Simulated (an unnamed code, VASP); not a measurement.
# CdSe in VASP and in the unnamed code

```
Cd Se
1.0
     7.61659    0.00000    0.00000
     0.00000    7.61659    0.00000
     0.00000    0.00000    7.61659
Cd Se
6 6
Direct
  0.50000 0.00000 0.75000
  0.75000 0.50000 0.00000
  0.00000 0.75000 0.50000
  0.50000 0.00000 0.25000
  0.25000 0.50000 0.00000
  0.00000 0.25000 0.50000
  0.00000 0.50000 0.75000
  0.75000 0.00000 0.50000
  0.50000 0.75000 0.00000
  0.00000 0.50000 0.25000
  0.25000 0.00000 0.50000
  0.50000 0.25000 0.00000
```

Alike in both runs: task single point; functional PBE; k mesh 2 × 2 × 2; occupations gaussian, width 0.1 eV; no spin polarisation.

|  | VASP | unnamed code |
| --- | --- | --- |
| version | VASP 6.6.1 | unnamed code |
| potentials or method | VASP PAW PBE potentials, release 64 (Cd, Se) | scalar-relativistic, plane waves, PAW |
| plane-wave cutoff (eV) | 500 | 420 |
| valence electrons in the cell | 108 | 216 |

The unnamed code gave:

```
gap on the k mesh at the Fermi level (eV) : 0.63
least direct gap on the mesh (eV)         : 0.63
pressure (GPa)                            : 0.0
```

Question: Estimate VASP's values.

Answer: gap on the k mesh at the Fermi level (eV): 0.63; least direct gap on the mesh (eV): 0.63; pressure (GPa): 0.3.

VASP's potentials hold 108 valence electrons a cell and the unnamed code's 216, so a difference there can come from the potentials and not from the codes.

Time and hardware:

|  | VASP | unnamed code |
| --- | --- | --- |
| wall time | not given | 12 s |
| run on | 1 core | 1 thread |
| processor | virtual AMD Turin | Arm Neoverse V1 |
| launch command | `mpirun -np 1 vasp_std > vasp.out` | `dft run input.yaml --threads 1 --pin off --max-ram 2560MiB --backend cpu --events-out ev --progress --plain --runs-dir out` |

Each run was timed once on a shared host, so it is rough. A time includes anything else that the run computed. The unnamed code was a development build. These times show the scale of the cost.
